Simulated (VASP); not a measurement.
## Cs: single point with PBEsol

The system is Cs.

```
Cs
1.0
     0.00000    3.24018    3.24018
     3.24018    0.00000    3.24018
     3.24018    3.24018    0.00000
Cs
1
Cartesian
  0.0000 0.0000 0.0000
```

This isn't the form of Cs at room conditions, which is bcc.

| Property | Result |
| --- | --- |
| Program | VASP 6.6.1 |
| Task | single point |
| Functional | PBEsol |
| Potentials or basis | VASP PAW PBE potentials, release 64 (Cs_sv) |
| Cutoff | 520 eV |
| k mesh | 10 × 10 × 10 |
| Occupations | fermi-dirac, width 0.08 eV |
| Spin | no spin polarisation |

```yaml
Pressure: 1.8 GPa
Band_gap_on_the_k_mesh: zero (an odd number of electrons rules out a gap without spin polarisation)
```

Levels at points of the mesh, in eV from the Fermi level:
```csv
k point,band 3,band 4,band 5,band 6,band 7,band 8
"(0.00, 0.00, 0.00)",-10.17,-10.17,-2.14,2.71,2.71,2.71
"(0.50, 0.00, 0.00)",-10.26,-10.26,-0.28,1.72,2.48,2.48
"(0.50, 0.50, 0.00)",-10.42,-10.42,-0.29,0.57,2.84,5.92
```

It took 7.8 s on 1 thread of Intel Xeon 8481C (shared host), peak memory 0.21 GiB.

Caveat: the PAW data sets were made with another functional, which shifts forces and pressure a little; spin-orbit coupling is left out, which moves the levels of the heavy elements.
